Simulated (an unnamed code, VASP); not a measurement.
# SiC in VASP and in the unnamed code

```
CELL_PARAMETERS angstrom
3.07900 0.00000 0.00000
-1.53950 2.66649 0.00000
0.00000 0.00000 20.14600
ATOMIC_POSITIONS crystal
Si 0.33333 0.66667 0.25000
Si 0.66667 0.33333 0.75000
Si 0.33333 0.66667 0.62500
Si 0.66667 0.33333 0.12500
Si 0.00000 0.00000 0.00000
Si 0.00000 0.00000 0.50000
Si 0.33333 0.66667 0.87500
Si 0.66667 0.33333 0.37500
C 0.33333 0.66667 0.96900
C 0.66667 0.33333 0.46900
C 0.00000 0.00000 0.09400
C 0.00000 0.00000 0.59400
C 0.33333 0.66667 0.34400
C 0.66667 0.33333 0.84400
C 0.33333 0.66667 0.71900
C 0.66667 0.33333 0.21900
```

Alike in both runs: task relaxation of cell and atoms; functional PBE; k mesh 12 × 12 × 2; occupations gaussian, width 0.02 eV; no spin polarisation.

```csv
,VASP,unnamed code
version,VASP 6.6.1,unnamed code
potentials or method,"VASP PAW PBE potentials, release 64 (Si, C)","scalar-relativistic, plane waves, PAW"
plane-wave cutoff (eV),600,420
valence electrons in the cell,64,64
```

VASP gave:

| Quantity | Value |
| --- | --- |
| gap on the k mesh at the Fermi level, each at its own relaxed structure (eV) | 1.78 |
| relaxed volume (Å³/atom) | 10.49 |
| relaxed length of the cell vector where the two differ most in proportion (Å) | 20.239 |

Problem. Which values does the unnamed code return?

Solution. gap on the k mesh at the Fermi level, each at its own relaxed structure (eV): 1.78; relaxed volume (Å³/atom): 10.50; relaxed length of the cell vector where the two differ most in proportion (Å): 20.242.

Time and hardware:

- unnamed code: 103 s of wall time on 4 threads of an AMD EPYC (Zen 3), started by `dft run input.yaml --threads 4 --pin off --max-ram 10240MiB --backend cpu --events-out ev --progress --plain --runs-dir out`.

Each run was timed once on a host shared with other jobs, which can slow it. The unnamed code's time covers its whole relaxation, of 5 steps. The unnamed code was a development build.
